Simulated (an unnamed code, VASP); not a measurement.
**Li3NiPd: VASP beside the unnamed code**

```xyz
5
Lattice="3.8527 0.0000 0.0000 0.0000 3.8527 0.0000 0.0000 0.0000 3.8527" Properties=species:S:1:pos:R:3 pbc="T T T"
Li    0.0000    1.9264    1.9264
Li    1.9264    0.0000    1.9264
Li    1.9264    1.9264    0.0000
Ni    0.0000    0.0000    0.0000
Pd    1.9264    1.9264    1.9264
```

Alike in both runs: task relaxation of cell and atoms; functional PBE; k mesh 4 × 4 × 4; occupations gaussian, width 0.1 eV; no spin polarisation.

|  | VASP | unnamed code |
| --- | --- | --- |
| version | VASP 6.6.1 | unnamed code |
| potentials or method | VASP PAW PBE potentials, release 64 (Li_sv, Ni_sv_GW, Pd_sv_GW), cutoff 750 eV | scalar-relativistic, plane waves, PAW |
| valence electrons in the cell | 45 | 45 |

|  | VASP | unnamed code | unnamed code less VASP |
| --- | --- | --- | --- |
| gap on the k mesh at the Fermi level, each at its own relaxed structure (eV) | none | none | - |
| relaxed volume (Å³/atom) | 17.83 | 18.50 | +0.669 |
| relaxed cell length with the largest relative difference (Å) | 4.467 | 4.522 | +0.0552 |

A gap of «none» marks a metal or a gap that the smearing closes.

The k mesh is coarse, so the values compare programs but aren't converged. Noted on VASP's run: the volume moved by over 15 %.

Cost of the runs:

|  | VASP | unnamed code |
| --- | --- | --- |
| wall time | not given | 20 s |
| run on | 1 core | 1 thread |
| processor | Intel Xeon 6975P-C (Granite Rapids) | Intel Xeon Platinum 8259CL (Skylake/Cascade Lake) |
| launch command | `mpirun -np 1 vasp_std > vasp.out` | `dft run input.yaml --threads 1 --pin off --max-ram 2560MiB --backend cpu --events-out ev --progress --plain --runs-dir out` |

Each time is that of a single run on a shared host, so it is rough. The unnamed code's time covers its whole relaxation, of 8 steps. The unnamed code was a development build.
